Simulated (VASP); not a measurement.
**SiO2: band structure with RPBE**

Crystal: SiO2.

```xyz
12
Lattice="-5.1085 3.9790 2.4783 5.1085 -3.9790 2.4783 5.1085 3.9790 -2.4783" Properties=species:S:1:pos:R:3 pbc="T T T"
Si    4.0681   -2.8378    2.4783
Si    1.0404    6.8167    0.0000
Si    6.1489    1.1412    0.0000
Si   -1.0404    2.8378    2.4783
O     0.0000    0.0000    4.4891
O     0.0000    3.9790    2.0108
O     7.6628    0.6006   -0.2060
O    -2.5543    3.3784    2.2722
O     4.2980   -1.5167    1.5624
O     5.9190    1.5167    1.5624
O     5.9190    2.4623   -0.9158
O    -0.8105    1.5167    1.5624
```

| Property | Result |
| --- | --- |
| Program | VASP 6.6.1 |
| Task | band structure |
| Functional | RPBE |
| Potentials or basis | VASP PAW PBE potentials, release 64 (Si, O) |
| Cutoff | 460 eV |
| k mesh | 4 × 4 × 4 |
| Occupations | gaussian, width 0.03 eV |
| Spin | no spin polarisation |
| Tolerance level | standard |
| Purpose | bands |
| Route | KPOINTS_OPT |
| Further INCAR settings | ALGO = Normal; EDIFF = 1e-06; NBANDS = 54 |

```json
{
  "Pressure": "4.7 GPa",
  "Largest force": "0.572 eV/Å",
  "Band gap on the k mesh": "5.77 eV (least direct gap 6.04 eV)",
  "Band gap along the path": "5.77 eV (least direct gap 6.04 eV)"
}
```

Forces in eV/Å, atoms in the order of the input:
```
Si   0.219 -0.151  0.029
Si  -0.219  0.151  0.029
Si  -0.219 -0.151  0.029
Si   0.219  0.151  0.029
O    0.000  0.000  0.020
O    0.000  0.000  0.020
O    0.000 -0.535 -0.202
O    0.000  0.535 -0.202
O    0.212  0.226  0.062
O   -0.212 -0.226  0.062
O   -0.212  0.226  0.062
O    0.212 -0.226  0.062
```

Stress tensor (GPa, compression positive):
```
4.67 0.00 0.00
0.00 4.97 0.00
0.00 0.00 4.35
```

Levels at the corners of the path, in eV from the valence-band top:
| point | band 29 | band 30 | band 31 | band 32 | band 33 | band 34 | band 35 | band 36 |
| --- | --- | --- | --- | --- | --- | --- | --- | --- |
| Γ | -0.85 | -0.69 | -0.44 | -0.28 | 5.77 | 9.00 | 9.36 | 9.47 |
| X | -0.92 | -0.88 | -0.23 | -0.05 | 8.29 | 8.37 | 8.62 | 8.95 |
| X | -0.92 | -0.88 | -0.23 | -0.05 | 8.29 | 8.37 | 8.62 | 8.95 |
| L | -0.94 | -0.83 | -0.29 | -0.03 | 8.22 | 8.40 | 8.67 | 8.85 |
| L | -0.94 | -0.83 | -0.29 | -0.03 | 8.22 | 8.40 | 8.67 | 8.85 |
| T | -0.92 | -0.77 | -0.46 | 0.00 | 8.01 | 8.64 | 8.91 | 9.02 |
| T | -0.92 | -0.77 | -0.46 | 0.00 | 8.01 | 8.64 | 8.91 | 9.02 |
| W | -0.90 | -0.90 | -0.17 | -0.17 | 8.39 | 8.39 | 8.88 | 8.88 |
| W | -0.90 | -0.90 | -0.17 | -0.17 | 8.39 | 8.39 | 8.88 | 8.88 |
| R | -0.88 | -0.88 | -0.16 | -0.16 | 8.09 | 8.09 | 9.21 | 9.21 |
| R | -0.88 | -0.88 | -0.16 | -0.16 | 8.09 | 8.09 | 9.21 | 9.21 |
| X1 | -0.92 | -0.88 | -0.23 | -0.05 | 8.29 | 8.37 | 8.62 | 8.95 |
| X1 | -0.92 | -0.88 | -0.23 | -0.05 | 8.29 | 8.37 | 8.62 | 8.95 |
| Z | -0.98 | -0.57 | -0.10 | -0.08 | 7.64 | 7.74 | 8.29 | 8.69 |
| Z | -0.98 | -0.57 | -0.10 | -0.08 | 7.64 | 7.74 | 8.29 | 8.69 |
| Γ | -0.85 | -0.69 | -0.44 | -0.28 | 5.77 | 9.00 | 9.36 | 9.47 |
| Γ | -0.85 | -0.69 | -0.44 | -0.28 | 5.77 | 9.00 | 9.36 | 9.47 |
| Y | -0.87 | -0.60 | -0.18 | -0.07 | 7.69 | 7.76 | 7.84 | 9.13 |
| Y | -0.87 | -0.60 | -0.18 | -0.07 | 7.69 | 7.76 | 7.84 | 9.13 |
| S | -0.70 | -0.70 | -0.31 | -0.18 | 6.98 | 7.23 | 9.19 | 9.43 |
| S | -0.70 | -0.70 | -0.31 | -0.18 | 6.98 | 7.23 | 9.19 | 9.43 |
| W | -0.90 | -0.90 | -0.17 | -0.17 | 8.39 | 8.39 | 8.88 | 8.88 |
| L1 | -0.94 | -0.83 | -0.29 | -0.03 | 8.22 | 8.40 | 8.67 | 8.85 |
| Y | -0.87 | -0.60 | -0.18 | -0.07 | 7.69 | 7.76 | 7.84 | 9.13 |
| Y1 | -0.87 | -0.60 | -0.18 | -0.07 | 7.69 | 7.76 | 7.84 | 9.13 |
| Z | -0.98 | -0.57 | -0.10 | -0.08 | 7.64 | 7.74 | 8.29 | 8.69 |

It took 2.6 min on 4 MPI ranks on Intel(R) Xeon(R) 6975P-C (Granite Rapids) (shared host), peak memory 0.46 GiB a rank.

Caveat: the cutoff is under 1.25 times the usual one of these potentials, so pressure, stress and relaxed cells hold a basis-set (Pulay) error; the cell stands under pressure; the PAW data sets were made with another functional, which shifts forces and pressure a little. A hybrid or GW would open this gap; RPBE tends to underestimate it.
